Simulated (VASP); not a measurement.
Input of a VASP 6.6.1 run:

File INCAR:

```
ALGO = Normal
EDIFF = 1E-8
ENCUT = 500
GGA = PE
GGA_COMPAT = F
IBRION = 8
ISIF = 2
ISMEAR = 0
LASPH = T
LCHARG = F
LREAL = F
LWAVE = F
NBANDS = 16
NELM = 120
NSW = 1
PREC = Accurate
SIGMA = 0.1
```

File KPOINTS:

```
k-points
0
Gamma
  12 12 6
```

File POSCAR:

```
Si2B3
1.0
    3.0707504685      0.0000000000      0.0000000000
   -1.5353752343      2.6593479144      0.0000000000
    0.0000000000      0.0000000000      5.7861654855
Si B
2 3
Direct
    0.6666666667      0.3333333333      0.8107630390
    0.3333333333      0.6666666667      0.1892369610
    0.0000000000      0.0000000000      0.0000000000
    0.3333333333      0.6666666667      0.5288123466
    0.6666666667      0.3333333333      0.4711876534
```

Potentials or basis: VASP PAW PBE potentials, release 64 (Si, B).

Run with:

```sh
$ cat potpaw_PBE.64/Si/POTCAR potpaw_PBE.64/B/POTCAR > POTCAR
$ mpirun -np 1 vasp_std > vasp.out
```

Q: What does it give for the highest phonon frequency at Γ?

A: 767 cm⁻¹.

Phonon frequencies in cm⁻¹ (negative: imaginary):
```csv
q point,frequencies
"(0.000, 0.000, 0.000)",0 0 0 154 154 205 205 355 560 560 587 663 731 767 767
```

The PBE phonon run behind this needed 7.1 min of wall time on one MPI rank of Intel Xeon 6975P-C (Granite Rapids). The host was shared, so the time is rough.
